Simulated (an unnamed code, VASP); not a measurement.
**PdRh: VASP beside the unnamed code**

The input INCAR:

```
  PREC = Accurate
  ENCUT = 500
  EDIFF = 1E-7
  ISMEAR = 0
  SIGMA = 0.1
  LREAL = False
  LASPH = True
  NELM = 120
  ALGO = Normal
  ISIF = 3
  LWAVE = False
  LCHARG = False
  GGA = PE
  IBRION = 2
  NSW = 100
  EDIFFG = -0.01
  GGA_COMPAT = False
  NELMIN = 4
```

Contents of KPOINTS:

```
regular mesh
0
Gamma
  18 18 18
```

The input POSCAR:

```
PdRh
1.0
    0.0000000000      2.5714963340      2.5714963340
    2.5714963340      0.0000000000      2.5714963340
    2.5714963340      2.5714963340      0.0000000000
Pd Rh
1 1
Direct
    0.0000000000      0.0000000000      0.0000000000
    0.5000000000      0.5000000000      0.5000000000
```

Input for the unnamed code:

```yaml
crystal:
  lattice:
    - [0.0, 2.571496334, 2.571496334]
    - [2.571496334, 0.0, 2.571496334]
    - [2.571496334, 2.571496334, 0.0]
  atoms:
    - { symbol: Pd, position: [0.0, 0.0, 0.0] }
    - { symbol: Rh, position: [0.5, 0.5, 0.5] }
basis:
  ecutwfc: 420
kpoints:
  mp_grid: { grid: [18, 18, 18] }
hamiltonian:
  xc: pbe
scf:
  occupations: { method: gaussian, width: 0.1 }
output:
  forces: true
  stress: true
  eigenvalues: true
relax:
  adjacent_minimum: "off"
  f_tol: 0.01
  max_steps: 80
  cell: { stress_tol: 0.05 }
```

Alike in both runs: task relaxation of cell and atoms; functional PBE; k mesh 18 × 18 × 18; occupations gaussian, width 0.1 eV; no spin polarisation.

```csv
,VASP,unnamed code
version,VASP 6.6.1,unnamed code
potentials or method,"VASP PAW PBE potentials, release 64 (Pd, Rh_pv)","scalar-relativistic, plane waves, PAW"
plane-wave cutoff (eV),500,420
valence electrons in the cell,25,35
```

```tsv
	VASP	unnamed code	unnamed code less VASP
gap on the k mesh at the Fermi level, each at its own relaxed structure (eV)	none	none	-
relaxed volume (Å³/atom)	17.04	17.06	+0.015
relaxed length of the cell vector where the two differ most in proportion (Å)	3.639	3.640	+0.0011
```

A gap of «none» marks a metal or a gap that the smearing closes. VASP's potentials hold 25 valence electrons a cell and the unnamed code's 35, so a difference there can come from the potentials and not from the codes.

Run times:

- unnamed code: 34 s of wall time on 1 thread of an Intel Xeon Platinum 8259CL (Skylake/Cascade Lake), started by `dft run input.yaml --threads 1 --pin off --max-ram 2560MiB --backend cpu --events-out ev --progress --plain --runs-dir out`.

Each time is that of a single run on a host shared with other jobs, which can slow it. The unnamed code's time covers its whole relaxation, of 4 steps. The unnamed code was a development build.
